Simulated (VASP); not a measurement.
Here is a VASP 6.6.1 calculation.

File INCAR:

```
PREC     = Accurate       # precision mode
ENCUT    = 600            # plane-wave cutoff, eV
EDIFF    = 1E-6           # SCF threshold, eV
ISMEAR   = 0              # smearing method
SIGMA    = 0.2            # smearing width, eV
LREAL    = F              # projectors in reciprocal space
LASPH    = T              # aspherical terms in the spheres
NELM     = 120            # most SCF steps
ALGO     = Normal         # electronic algorithm
ISIF     = 2              # what is computed and relaxed
LWAVE    = F              # write WAVECAR
LCHARG   = T              # write CHGCAR
GGA      = PE             # functional
LELF     = T              # ELF
LVHAR    = T            
NBANDS   = 28             # bands
GGA_COMPAT= F
```

KPOINTS

```
Automatic mesh
0
Gamma
  3 3 3
```

Contents of POSCAR:

```
BeTe6
1.0
    0.0000000000      4.6605604137      4.6605604137
    4.6605604137      0.0000000000      4.6605604137
    4.6605604137      4.6605604137      0.0000000000
Be Te
1 6
Direct
    0.5000000000      0.5000000000      0.5000000000
    0.5004555893      0.9995444107      0.9995444107
    0.9995444107      0.5004555893      0.5004555893
    0.9995444107      0.5004555893      0.9995444107
    0.5004555893      0.9995444107      0.5004555893
    0.9995444107      0.9995444107      0.5004555893
    0.5004555893      0.5004555893      0.9995444107
```

Potentials or basis: VASP PAW PBE potentials, release 64 (Be, Te).

Launch:

```console
$ cat potpaw_PBE.64/Be/POTCAR potpaw_PBE.64/Te/POTCAR > POTCAR
$ mpirun -np 1 vasp_std > vasp.out
```

Task: Estimate the pressure.

Result: 0.6 GPa.

Task: Estimate the largest force.

Result: 0.037 eV/Å.

Task: What does it give for the band gap on the k mesh?

Result: Zero (bands 19 and 20 overlap by 1.43 eV).

Forces in eV/Å, atoms in the order of the input:
```
Be   0.000  0.000  0.000
Te   0.037  0.000  0.000
Te  -0.037  0.000  0.000
Te   0.000  0.037  0.000
Te   0.000 -0.037  0.000
Te   0.000  0.000  0.037
Te   0.000  0.000 -0.037
```

Caveat: the k points lie up to 0.39 Å⁻¹ apart, too coarse for converged energies and pressures of a metal; spin-orbit coupling is left out, which moves the levels of the heavy elements.

The PBE single point behind this (7 atoms in its input) took 71 s (wall time) on one MPI rank of Intel Xeon 8481C. The host was shared, so the time is rough.
